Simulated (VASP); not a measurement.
A run of VASP 6.6.1 is set up as follows.

File INCAR:

```
SYSTEM = NiO2
  PREC = Accurate
  ENCUT = 700
  EDIFF = 1E-6
  ISMEAR = 0
  SIGMA = 0.05
  LREAL = .False.
  LASPH = .True.
  NELM = 120
  ALGO = Normal
  ISIF = 2
  LWAVE = .False.
  LCHARG = .False.
  GGA = PS
  NBANDS = 22
  GGA_COMPAT = .False.
```

The input KPOINTS:

```
regular mesh
0
Gamma
  12 12 6
  0 0 0
```

The input POSCAR:

```
NiO2
1.0
    2.7304424938      0.0000000000      0.0000000000
   -1.3652212469      2.3646325632      0.0000000000
    0.0000000000      0.0000000000      5.1695467736
Ni O
1 2
Direct
    0.0000000000      0.0000000000      0.5000000000
    0.6666666667      0.3333333333      0.6373845568
    0.3333333333      0.6666666667      0.3626154432
```

Potentials or basis: VASP PAW PBE potentials, release 64 (Ni_sv_GW, O).

Command:

```sh
$ cat potpaw_PBE.64/Ni_sv_GW/POTCAR potpaw_PBE.64/O/POTCAR > POTCAR
$ mpirun -np 1 vasp_std > vasp.out
```

**Question.** Estimate the largest force.

**Answer.** 6.186 eV/Å.

**Question.** What does it give for the band gap on the k mesh?

**Answer.** 1.03 eV (least direct gap 1.69 eV).

Forces in eV/Å, atoms in the order of the input:
```
Ni   0.000  0.000  0.000
O    0.000  0.000  6.186
O    0.000  0.000 -6.186
```

Caveat: the PAW data sets were made with another functional, which shifts forces and pressure a little; the run has no spin polarisation. Spin polarisation is off, so any magnetic state and its effect on volume and gap are missing.

The PBEsol single point behind this (3 atoms in its input) took 67 s (wall time) on one MPI rank of AMD EPYC 9R45 (Zen 5). The host was shared with other jobs, which can slow a run.
